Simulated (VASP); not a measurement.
Write the native input for VASP 6.6.1 that does the following.

| Item | Value |
| --- | --- |
| Task | single point |
| Functional | PBE |
| Potentials or basis | VASP PAW PBE potentials, release 64 (Nb_sv, C) |
| Cutoff | 520 eV |
| k mesh | 6 × 4 × 4 |
| Occupations | gaussian, width 0.2 eV |
| Spin | no spin polarisation |
| Dipole correction | no |
| Further INCAR settings | ALGO = Normal; EDIFF = 1e-06; NBANDS = 54 |

The structure of NbC2 lies in POSCAR:

```
NbC2
1.0
    2.5996333750     -2.6611088018      0.5320904853
    0.5167010338      0.0000000000     -5.9587967117
    5.1992667500      5.3222176036      1.0641809707
Nb C
4 8
Direct
    0.4225853319      0.7500000000      0.2887073341
    0.4225853319      0.7500000000      0.7887073341
    0.5774146681      0.2500000000      0.2112926659
    0.5774146681      0.2500000000      0.7112926659
    0.5274470492      0.0851989256      0.4441166353
    0.5274470492      0.0851989256      0.9441166353
    0.4725529508      0.9148010744      0.0558833647
    0.4725529508      0.9148010744      0.5558833647
    0.1117667295      0.4148010744      0.2362764754
    0.1117667295      0.4148010744      0.7362764754
    0.8882332705      0.5851989256      0.2637235246
    0.8882332705      0.5851989256      0.7637235246
```

The input as run:

INCAR

```
SYSTEM = NbC2
  PREC = Accurate
  ENCUT = 520
  EDIFF = 1E-6
  ISMEAR = 0
  SIGMA = 0.2
  LREAL = .False.
  LASPH = .True.
  NELM = 80
  ALGO = Normal
  ISIF = 2
  LWAVE = .False.
  LCHARG = .False.
  GGA = PE
  NBANDS = 54
```

KPOINTS

```
Automatic mesh
0
Gamma
  6 4 4
  0 0 0
```

Potentials or basis: VASP PAW PBE potentials, release 64 (Nb_sv, C).

Run with:

```bash
$ cat potpaw_PBE.64/Nb_sv/POTCAR potpaw_PBE.64/C/POTCAR > POTCAR
$ mpirun -np 1 vasp_std > vasp.out
```

It gave:

```
Pressure               : -0.1 GPa
Largest force          : 0.147 eV/Å
Band gap on the k mesh : zero (bands 42 and 43 overlap by 1.52 eV)
```

Wall time 7.5 min on 1 thread of Intel(R) Xeon(R) Platinum 8375C CPU @ 2.90GHz (Ice Lake), on a shared host, peak memory 0.47 GiB.
